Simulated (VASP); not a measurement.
Al3Cu: single point with PBEsol

The system is Al3Cu.

```
CELL_PARAMETERS angstrom
2.77427 0.00000 0.00000
0.00000 2.77427 0.00000
0.00000 0.00000 7.67899
ATOMIC_POSITIONS crystal
Al 0.00000 0.00000 0.50000
Al 0.50000 0.50000 0.22161
Al 0.50000 0.50000 0.77839
Cu 0.00000 0.00000 0.00000
```

This cell differs from its parent crystal: uniaxial strain along c: +1.0 %, then relaxed in part.

| Item | Value |
| --- | --- |
| Program | VASP 6.6.1 |
| Task | single point |
| Functional | PBEsol |
| Potentials or basis | VASP PAW PBE potentials, release 64 (Al, Cu_sv_GW) |
| Cutoff | 820 eV |
| k mesh | 18 × 18 × 8 |
| Occupations | gaussian, width 0.1 eV |
| Spin | no spin polarisation |

| Item | Value |
| --- | --- |
| Pressure | -1.0 GPa |
| Band gap on the k mesh | zero (bands 14 and 15 overlap by 5.75 eV) |

Stress tensor (GPa, compression positive):
```
-0.23  0.00  0.00
 0.00 -0.23  0.00
 0.00  0.00 -2.42
```

Levels at points of the mesh, in eV from the Fermi level:
| k point | band 12 | band 13 | band 14 | band 15 | band 16 | band 17 |
| --- | --- | --- | --- | --- | --- | --- |
| (0.00, 0.00, 0.00) | -3.19 | -1.97 | 0.29 | 6.46 | 6.74 | 6.74 |
| (0.50, 0.00, 0.00) | -3.67 | -3.49 | -2.39 | -1.87 | 2.51 | 3.74 |
| (0.50, 0.50, 0.00) | -0.39 | -0.32 | 0.14 | 0.14 | 0.51 | 0.51 |
| (0.00, 0.00, 0.50) | -3.56 | -3.19 | 3.76 | 5.29 | 6.45 | 7.31 |
| (0.50, 0.00, 0.50) | -3.49 | -2.59 | -1.13 | -1.06 | 0.02 | 0.69 |
| (0.50, 0.50, 0.50) | -1.59 | -1.59 | -0.47 | -0.43 | 0.67 | 1.65 |

Run time: 11 min on 1 thread of AMD EPYC 7R13 Processor (Zen 3) (shared host), peak memory 0.83 GiB.

Caveat: the cell differs from its parent crystal (uniaxial strain along c: +1.0 %, then relaxed in part); the PAW data sets were made with another functional, which shifts forces and pressure a little.
